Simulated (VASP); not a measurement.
# Al2O3 (R3m) in VASP: notebook

Al2O3 is run at these levels: PBEsol+D3(BJ); tasks: single point.

Everything below comes from runs of VASP 6.6.1. Logs are shortened: lines on timing, memory, paths and dates and some standing lists are left out, and cuts for length are marked.

## 1. The cell of the first run

Symmetry: R3m, No. 160, trigonal system. Conventional cell: a = 3.042 Å, b = 3.042 Å, c = 17.300 Å, α = 90.00°, β = 90.00°, γ = 120.00°. Al (site symmetry 3m) has 6 O at 1.98 to 2.00 Å within 2.6 Å. Al (site symmetry 3m) has 5 O at 1.76 to 1.96 Å within 2.3 Å. Within 2.3 Å of O (site symmetry 3m) lie 3 Al at 1.76 Å. Within 2.7 Å of O (site symmetry 3m) lie 4 Al at 1.92 to 2.00 Å and 6 O at 2.58 to 2.62 Å. Within 2.7 Å of O (site symmetry 3m) lie 4 Al at 1.96 to 1.98 Å and 6 O at 2.58 to 2.61 Å.

## 2. Single point, PBEsol+D3(BJ)

Input file INCAR:

```
SYSTEM = Al2O3
PREC     = Accurate       ! precision mode
ENCUT    = 600            ! plane-wave cutoff, eV
EDIFF    = 1E-6           ! SCF threshold, eV
ISMEAR   = 0              ! smearing method
SIGMA    = 0.05           ! smearing width, eV
LREAL    = .False.        ! projectors in reciprocal space
LASPH    = .True.         ! aspherical terms in the spheres
NELM     = 120            ! most SCF steps
ALGO     = Normal         ! electronic algorithm
ISIF     = 2              ! what is computed and relaxed
LWAVE    = .False.        ! write WAVECAR
LCHARG   = .False.        ! write CHGCAR
GGA      = PS             ! functional
IVDW     = 12             ! dispersion correction
NBANDS   = 20             ! bands
GGA_COMPAT= .False.
```

Input file KPOINTS:

```
regular mesh
0
Gamma
  7 7 7
  0 0 0
```

Input file POSCAR:

```
Al2O3
1.0
    1.5208542400      0.8780654933      5.7667140000
   -1.5208542400      0.8780654933      5.7667140000
    0.0000000000     -1.7561320000      5.7667140000
Al O
2 3
Direct
    0.8070610000      0.8070610000      0.8070610000
    0.3067400000      0.3067400000      0.3067400000
    0.9718270000      0.9718270000      0.9718270000
    0.4178760000      0.4178760000      0.4178760000
    0.1934950000      0.1934950000      0.1934950000
```

Potentials or basis: VASP PAW PBE potentials, release 64 (Al, O).

The run is started by

```bash
> cat potpaw_PBE.64/Al/POTCAR potpaw_PBE.64/O/POTCAR > POTCAR
> mpirun -np 1 vasp_std > vasp.out
```

OUTCAR:

```text
SYSTEM = Al2O3
   PREC = Accurate
   ENCUT = 600
   EDIFF = 1E-6
   ISMEAR = 0
   LREAL = .False.
   LASPH = .True.
   NELM = 120
   ISIF = 2
   GGA = PS
   IVDW = 12
 IVDW          = 12

 ion  position               nearest neighbor table
   1  0.807  0.807  0.807-   5 1.98   5 1.98   5 1.98   4 2.00   4 2.00   4 2.00
   2  0.307  0.307  0.307-   3 1.76   3 1.76   3 1.76   4 1.92   5 1.96
   3  0.972  0.972  0.972-   2 1.76   2 1.76   2 1.76
   4  0.418  0.418  0.418-   2 1.92   1 2.00   1 2.00   1 2.00
   5  0.193  0.193  0.193-   2 1.96   1 1.98   1 1.98   1 1.98

  LATTYP: Found a trigonal (rhomboedric) cell.
 ALAT       =     6.0281827268
 COS(alpha) =     0.8726987949

  Lattice vectors:

 A1 = (   1.5208542400,   0.8780654933,   5.7667140000)
 A2 = (  -1.5208542400,   0.8780654933,   5.7667140000)
 A3 = (   0.0000000000,  -1.7561320000,   5.7667140000)

Analysis of symmetry for initial positions (statically):
=====================================================================
 Subroutine PRICEL returns:
 Original cell was already a primitive cell.

 Routine SETGRP: Setting up the symmetry group for a
 trigonal (rhombohedral) supercell.

 Subroutine GETGRP returns: Found  6 space group operations
 (whereof  6 operations were pure point group operations)
 out of a pool of 12 trial point group operations.

The static configuration has the point symmetry C_3v.

Analysis of symmetry for dynamics (positions and initial velocities):
=====================================================================
 Subroutine PRICEL returns:
 Original cell was already a primitive cell.

 Routine SETGRP: Setting up the symmetry group for a
 trigonal (rhombohedral) supercell.

 Subroutine GETGRP returns: Found  6 space group operations
 (whereof  6 operations were pure point group operations)
 out of a pool of 12 trial point group operations.

The dynamic configuration has the point symmetry C_3v.

 Subroutine INISYM returns: Found  6 space group operations
 (whereof  6 operations are pure point group operations),
 and found     1 'primitive' translations

----------------------------------------------------------------------------------------

                                     Primitive cell

  volume of cell :      46.2056

  direct lattice vectors                    reciprocal lattice vectors
     1.520854240  0.878065493  5.766714000     0.328762604  0.189811129  0.057803005
    -1.520854240  0.878065493  5.766714000    -0.328762604  0.189811129  0.057803005
     0.000000000 -1.756132000  5.766714000     0.000000000 -0.379622258  0.057802972

  length of vectors
     6.028182727  6.028182727  6.028182973     0.383997789  0.383997789  0.383997711

  position of ions in fractional coordinates (direct lattice)
     0.807061000  0.807061000  0.807061000
     0.306740000  0.306740000  0.306740000
     0.971827000  0.971827000  0.971827000
     0.417876000  0.417876000  0.417876000
     0.193495000  0.193495000  0.193495000

  ion indices of the primitive-cell ions
   primitive index   ion index
                 1           1
                 2           2
                 3           3
                 4           4
                 5           5

----------------------------------------------------------------------------------------

 KPOINTS: regular mesh

Automatic generation of k-mesh.
 Grid dimensions read from file:
 generate k-points for:    7    7    7

 Generating k-lattice:

  Cartesian coordinates                     Fractional coordinates (reciprocal lattice)
     0.046966086  0.027115876  0.008257572     0.142857143  0.000000000 -0.000000000
    -0.046966086  0.027115876  0.008257572     0.000000000  0.142857143 -0.000000000
     0.000000000 -0.054231751  0.008257567    -0.000000000 -0.000000000  0.142857143

  Length of vectors
     0.054856827  0.054856827  0.054856816

  Shift w.r.t. Gamma in fractional coordinates (k-lattice)
     0.000000000  0.000000000  0.000000000

 Subroutine IBZKPT returns following result:
 ===========================================

 Found     44 irreducible k-points:

 Following reciprocal coordinates:
            Coordinates               Weight
  0.000000  0.000000  0.000000      1.000000
  0.142857  0.000000 -0.000000      6.000000
  0.285714  0.000000  0.000000      6.000000
  0.428571  0.000000 -0.000000      6.000000
  0.142857  0.142857 -0.000000      6.000000
  0.285714  0.142857  0.000000     12.000000
[... 16 lines left out ...]
  0.285714  0.285714  0.142857      6.000000
  0.428571  0.285714  0.142857     12.000000
 [... further k-points ...]
   k-points           NKPTS =     44   k-points in BZ     NKDIM =     44   number of bands    NBANDS=     20
   number of dos      NEDOS =    301   number of ions     NIONS =      5
   total plane-waves  NPLWV = 110592
   dimension x,y,z NGX =    48 NGY =   48 NGZ =   48
   dimension x,y,z NGXF=    96 NGYF=   96 NGZF=   96
   ions per type =               2   3
   NGX,Y,Z   is equivalent  to a cutoff of  13.24, 13.24, 13.24 a.u.
   NGXF,Y,Z  is equivalent  to a cutoff of  26.47, 26.47, 26.47 a.u.
 SYSTEM =  Al2O3
   PREC   = accura    normal or accurate (medium, high low for compatibility)
   ISTART =      0    job   : 0-new  1-cont  2-samecut
   ICHARG =      2    charge: 1-file 2-atom 10-const
   ISPIN  =      1    spin polarized calculation?
   LNONCOLLINEAR =      F non collinear calculations
   LSORBIT =      F    spin-orbit coupling
   LASPH  =      T    aspherical Exc in radial PAW
   ENCUT  =  600.0 eV  44.10 Ry    6.64 a.u.  12.04 12.04 12.04*2*pi/ulx,y,z
   NELM   =    120;   NELMIN=  2; NELMDL= -5     # of ELM steps
   EDIFF  = 0.1E-05   stopping-criterion for ELM
   LREAL  =      F    real-space projection
   EDIFFG = 0.1E-04   stopping-criterion for IOM
   NSW    =      0    number of steps for IOM
   IBRION =     -1    ionic relax: 0-MD 1-quasi-New 2-CG
   NFREE  =      0    steps in history (QN), initial steepest desc. (CG)
   ISIF   =      2    stress and relaxation
   ISYM   =      2    0-nonsym 1-usesym 2-fastsym
   POTIM  = 0.5000    time-step for ionic-motion
   TEBEG  =    0.0;   TEEND  =   0.0 temperature during run
   PSTRESS=    0.0 pullay stress
   NELECT =      24.0000    total number of electrons
   NUPDOWN=      -1.0000    fix difference up-down
   EMIN   =  10.00;   EMAX   =-10.00  energy-range for DOS
   EFERMI =   0.00;   METHOD = LEGACY
   ISMEAR =     0;   SIGMA  =   0.05  broadening in eV -4-tet -1-fermi 0-gaus
   EFERMI_NEDOS =   21; number of points for ismear=-14 and -15
   IALGO  =     38    algorithm
   IMIX   =      4    mixing-type and parameters
     AMIX     =   0.40;   BMIX     =  1.00
     AMIX_MAG =   1.60;   BMIX_MAG =  1.00
  volume/ion in A,a.u.               =       9.24        62.36
  Fermi-wavevector in a.u.,A,eV,Ry     =   1.315973  2.486829 23.562381  1.731786
  Thomas-Fermi vector in A             =   2.446118
   LORBIT       =      0    0 simple, 1 ext, 2 COOP (PROOUT), +10 PAW based schemes
   GGA     = PS    functional components
   LHFCALC =     F    Hartree Fock is set to
   AEXX    =    0.0000 exact exchange contribution
   IVDW    =    12    specifies the selected vdW correction
   LEPSILON=     F    determine dielectric tensor
   LRPA    =     F    only Hartree local field effects (RPA)
 non-spin polarized calculation
 Gauss-broadening in eV      SIGMA  =   0.05
  energy-cutoff  :      600.00
  volume of cell :       46.21
 maximum number of plane-waves:      1562
   NGX = 23   NGY = 23   NGZ = 23

 number of electron      24.0000000 magnetization

 Free energy of the ion-electron system (eV)
  ---------------------------------------------------
  ext. energy  EPLUGINS =         0.00000000
  ---------------------------------------------------
  free energy    TOTEN  =       -38.78749024 eV

  energy without entropy =      -38.78749024  energy(sigma->0) =      -38.78749024

 E-fermi :   6.1806     XC(G=0): -11.4853

 val. band max:        5.9493446032   @ k =   0.0000   0.0000   0.0000
 cond. band min:       9.8555049772   @ k =   0.0000   0.0000   0.0000
 fundamental gap:      3.9061603740
 Fermi energy:         6.1805841201

 k-point     1 :       0.0000    0.0000    0.0000
  band No.  band energies     occupation
      1     -13.6246      2.00000
      2     -11.8971      2.00000
      3     -10.8335      2.00000
      4       0.9469      2.00000
      5       1.5978      2.00000
      6       2.1952      2.00000
[... 12 lines left out ...]
     19      19.4261      0.00000
     20      19.4933      0.00000

 k-point     2 :       0.1429    0.0000   -0.0000
  band No.  band energies     occupation
      1     -13.4213      2.00000
      2     -11.7950      2.00000
      3     -10.7587      2.00000
      4       0.4649      2.00000
      5       1.3905      2.00000
      6       2.0674      2.00000
[... 12 lines left out ...]
     19      19.4339      0.00000
     20      19.9502      0.00000

 k-point     3 :       0.2857    0.0000    0.0000
  band No.  band energies     occupation
      1     -12.9004      2.00000
      2     -11.5359      2.00000
      3     -10.6436      2.00000
      4      -0.4983      2.00000
      5       0.7825      2.00000
      6       1.6797      2.00000
[... 12 lines left out ...]
     19      19.6539      0.00000
     20      20.1367      0.00000

 k-point     4 :       0.4286    0.0000   -0.0000
  band No.  band energies     occupation
      1     -12.3836      2.00000
      2     -11.2501      2.00000
      3     -10.6859      2.00000
      4      -1.2463      2.00000
      5       0.2852      2.00000
      6       0.9868      2.00000
[... 12 lines left out ...]
     19      19.6749      0.00000
     20      20.5292      0.00000

 k-point     5 :       0.1429    0.1429   -0.0000
  band No.  band energies     occupation
      1     -13.4090      2.00000
      2     -11.8401      2.00000
      3     -10.7229      2.00000
      4       0.4474      2.00000
      5       1.3613      2.00000
      6       2.0552      2.00000
[... 12 lines left out ...]
     19      19.5246      0.00000
     20      19.9823      0.00000

 k-point     6 :       0.2857    0.1429    0.0000
  band No.  band energies     occupation
      1     -13.0373      2.00000
      2     -11.6760      2.00000
      3     -10.6195      2.00000
      4      -0.0955      2.00000
      5       0.9617      2.00000
      6       1.4122      2.00000
[... 12 lines left out ...]
     19      19.5535      0.00000
     20      19.7331      0.00000

 k-point     7 :       0.4286    0.1429   -0.0000
  band No.  band energies     occupation
      1     -12.5063      2.00000
      2     -11.3663      2.00000
      3     -10.6229      2.00000
      4      -0.7815      2.00000
      5       0.4534      2.00000
      6       1.0068      2.00000
[... 12 lines left out ...]
     19      19.1070      0.00000
     20      20.2936      0.00000
[... 277 lines left out ...]
 k-point    20 :      -0.4286    0.1429    0.1429
  band No.  band energies     occupation
      1     -12.3659      2.00000
      2     -11.2825      2.00000
      3     -10.6782      2.00000
      4      -1.1806      2.00000
      5       0.2898      2.00000
      6       1.0823      2.00000
[... 12 lines left out ...]
     19      19.4974      0.00000
     20      20.5434      0.00000

 k-point    21 :      -0.2857    0.1429    0.1429
  band No.  band energies     occupation
      1     -12.3874      2.00000
      2     -11.2463      2.00000
      3     -10.6831      2.00000
      4      -1.2504      2.00000
      5       0.0686      2.00000
      6       1.1666      2.00000
[... 12 lines left out ...]
     19      19.4332      0.00000
     20      20.5744      0.00000

 k-point    22 :      -0.1429    0.1429    0.1429
  band No.  band energies     occupation
      1     -12.9071      2.00000
      2     -11.5178      2.00000
      3     -10.6532      2.00000
      4      -0.5187      2.00000
      5       0.6584      2.00000
      6       1.6936      2.00000
[... 12 lines left out ...]
     19      19.2289      0.00000
     20      19.9310      0.00000

 k-point    23 :       0.2857    0.2857    0.1429
  band No.  band energies     occupation
      1     -13.3303      2.00000
      2     -12.0698      2.00000
      3     -10.5563      2.00000
      4       0.3521      2.00000
      5       1.3671      2.00000
      6       2.0391      2.00000
[... 12 lines left out ...]
     19      19.6799      0.00000
     20      19.9705      0.00000

 k-point    24 :       0.4286    0.2857    0.1429
  band No.  band energies     occupation
      1     -12.9625      2.00000
      2     -11.8652      2.00000
      3     -10.5018      2.00000
      4       0.0799      2.00000
      5       0.8863      2.00000
      6       1.5500      2.00000
[... 12 lines left out ...]
     19      19.6328      0.00000
     20      19.8509      0.00000

 [... further k-points ...]

------------------------ aborting loop because EDIFF is reached ----------------------------------------

 Edisp (eV)   -0.89302

 E8    (eV) :    -0.5382

  FORCE on cell =-STRESS in cart. coord.  units (eV):
  Direction    XX          YY          ZZ          XY          YZ          ZX
  --------------------------------------------------------------------------------------
  -------------------------------------------------------------------------------------
  Total      -2.35112    -2.35112    -1.29979     0.00000     0.00000     0.00000
  in kB     -81.52509   -81.52513   -45.07011     0.00000     0.00000     0.00000
  external pressure =      -69.37 kB  Pullay stress =        0.00 kB

 VOLUME and BASIS-vectors are now :
 -----------------------------------------------------------------------------
  energy-cutoff  :      600.00
  volume of cell :       46.21
      direct lattice vectors                 reciprocal lattice vectors
     1.520854240  0.878065493  5.766714000     0.328762604  0.189811129  0.057803005
    -1.520854240  0.878065493  5.766714000    -0.328762604  0.189811129  0.057803005
     0.000000000 -1.756132000  5.766714000     0.000000000 -0.379622258  0.057802972

 POSITION                                       TOTAL-FORCE (eV/Angst)
 -----------------------------------------------------------------------------------
      0.00000     -0.00000     13.96227         0.000000     -0.000000      0.036705
      0.00000     -0.00000      5.30665         0.000000      0.000000     -0.029614
      0.00000     -0.00000     16.81275         0.000000      0.000000     -0.012556
      0.00000     -0.00000      7.22931         0.000000     -0.000000      0.070110
      0.00000     -0.00000      3.34749         0.000000      0.000000     -0.064645
 -----------------------------------------------------------------------------------
    total drift:                               -0.000000      0.000028      0.000039

  FREE ENERGIE OF THE ION-ELECTRON SYSTEM (eV)
  ---------------------------------------------------
  free  energy   TOTEN  =       -39.6805110160 eV

  energy  without entropy=      -39.6805110160  energy(sigma->0) =      -39.68051102
```

Wall time 4 min (1 thread of AMD EPYC 7R43 (Zen 3), shared host); peak memory 0.27 GiB.

Results:

- Free energy: -39.6805 eV
- Pressure: -6.9 GPa
- Largest force: 0.070 eV/Å
- Band gap on the k mesh: 3.91 eV
- Dispersion energy per atom: -0.179 eV

Forces in eV/Å, atoms in the order of the input:
```
Al   0.000  0.000  0.037
Al   0.000  0.000 -0.030
O    0.000  0.000 -0.013
O    0.000  0.000  0.070
O    0.000  0.000 -0.065
```

Caveat: the cell stands under tension; the PAW data sets were made with another functional, which shifts forces and pressure a little; an odd mesh through Γ misses points on the zone boundary, where band edges can lie.

## 3. Single point, PBEsol+D3(BJ)

This run uses another cell than the first one, of 9.36 Å³/atom.

Input file INCAR:

```
PREC = Accurate ; ENCUT = 600
EDIFF = 1E-6 ; ISMEAR = 0
SIGMA = 0.05 ; LREAL = False
LASPH = True ; NELM = 120
ALGO = Normal ; ISIF = 2
LWAVE = False ; LCHARG = False
GGA = PS ; IVDW = 12
NBANDS = 20 ; GGA_COMPAT = False
```

Input file KPOINTS:

```
regular mesh
0
Gamma
  7 7 7
```

Edit POSCAR of step 2 so:

```diff
@@ -2,5 +2,5 @@
 1.0
-    1.5208542400      0.8780654933      5.7667140000
-   -1.5208542400      0.8780654933      5.7667140000
-    0.0000000000     -1.7561320000      5.7667140000
+    1.5308598600      0.8838422400      5.7667140000
+   -1.5308598600      0.8838422400      5.7667140000
+    0.0000000000     -1.7676855000      5.7667140000
 Al O
```

Potentials or basis: VASP PAW PBE potentials, release 64 (Al, O).

The run is started by

```bash
> cat potpaw_PBE.64/Al/POTCAR potpaw_PBE.64/O/POTCAR > POTCAR
> mpirun -np 1 vasp_std > vasp.out
```

It took 3.9 min on 1 thread of AMD EPYC 7R43 (Zen 3), shared host; peak memory 0.29 GiB.

Results (log left out):

* Free energy: -39.6443 eV
* Pressure: -9.7 GPa
* Largest force: 0.119 eV/Å
* Band gap on the k mesh: 3.77 eV
* Dispersion energy per atom: -0.176 eV

Forces in eV/Å, atoms in the order of the input:
```
Al   0.000  0.000  0.065
Al   0.000  0.000 -0.043
O    0.000  0.000 -0.015
O    0.000  0.000  0.112
O    0.000  0.000 -0.119
```

Stress tensor (GPa, compression positive):
```
-11.71   0.00   0.00
  0.00 -11.71   0.00
  0.00   0.00  -5.64
```

Levels at points of the mesh, in eV from the valence-band top:
```csv
k point,band 10,band 11,band 12,band 13,band 14,band 15
"(0.00, 0.00, 0.00)",-1.08,-1.08,0.00,3.77,7.25,7.40
```

Caveat: the cell stands under tension; the PAW data sets were made with another functional, which shifts forces and pressure a little; an odd mesh through Γ misses points on the zone boundary, where band edges can lie.
